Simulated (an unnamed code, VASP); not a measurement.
HfB2 in VASP and in the unnamed code

INCAR

```
PREC = Accurate
ENCUT = 500
EDIFF = 1E-7
ISMEAR = 0
SIGMA = 0.1
LREAL = False
LASPH = True
NELM = 120
ALGO = Normal
ISIF = 3
LWAVE = False
LCHARG = False
IBRION = 2
NSW = 100
EDIFFG = -0.05
GGA_COMPAT = False
NELMIN = 4
```

File KPOINTS:

```
regular mesh
0
Gamma
  9 9 6
```

File POSCAR:

```
HfB2
1.0
    3.1400000000      0.0000000000      0.0000000000
   -1.5700000000      2.7193197679      0.0000000000
    0.0000000000      0.0000000000      3.4800000000
Hf B
1 2
Direct
    0.0000000000      0.0000000000      0.0000000000
    0.3333333333      0.6666666667      0.5000000000
    0.6666666667      0.3333333333      0.5000000000
```

Input for the unnamed code:

```yaml
crystal:
  lattice:
    - [3.14, 0.0, 0.0]
    - [-1.57, 2.7193197679, 0.0]
    - [0.0, 0.0, 3.48]
  atoms:
    - { symbol: Hf, position: [0.0, 0.0, 0.0] }
    - { symbol: B, position: [0.3333333333, 0.6666666667, 0.5] }
    - { symbol: B, position: [0.6666666667, 0.3333333333, 0.5] }
basis:
  ecutwfc: 420
kpoints:
  mp_grid: { grid: [9, 9, 6] }
hamiltonian:
  xc: lda
scf:
  occupations: { method: gaussian, width: 0.1 }
output:
  forces: true
  stress: true
  eigenvalues: true
relax:
  adjacent_minimum: "off"
  f_tol: 0.05
  max_steps: 80
  cell: { stress_tol: 0.5 }
```

Alike in both runs: task relaxation of cell and atoms; functional LDA; k mesh 9 × 9 × 6; occupations gaussian, width 0.1 eV; no spin polarisation.

|  | VASP | unnamed code |
| --- | --- | --- |
| version | VASP 6.6.1 | unnamed code |
| potentials or method | VASP PAW LDA potentials, release 64 (Hf_pv, B) | scalar-relativistic, plane waves, PAW |
| plane-wave cutoff (eV) | 500 | 420 |
| valence electrons in the cell | 16 | 32 |

|  | VASP | unnamed code | unnamed code less VASP |
| --- | --- | --- | --- |
| gap on the k mesh at the Fermi level, each at its own relaxed structure (eV) | none | none | - |
| relaxed volume (Å³/atom) | 9.54 | 9.52 | -0.017 |
| relaxed length of the cell vector where the two differ most in proportion (Å) | 3.425 | 3.418 | -0.0069 |

LDA's correlation is that of Perdew and Zunger in VASP and of Perdew and Wang (1992) in the unnamed code. A gap of «none» marks a metal or a gap that the smearing closes. VASP's potentials hold 16 valence electrons a cell and the unnamed code's 32, so a difference there can come from the potentials and not from the codes.

Neither program's run includes spin-orbit coupling.

How long it took:

- unnamed code: 10 s of wall time on 1 thread of an Intel Xeon at 2.7 GHz, started by `dft run input.yaml --threads 1 --pin off --max-ram 3072MiB --backend cpu --events-out ev --progress --plain --runs-dir out`.

Each time is that of a single run on a shared host, so it is rough. The unnamed code's time covers its whole relaxation, of 5 steps. The unnamed code was a development build. These times show the scale of the cost.
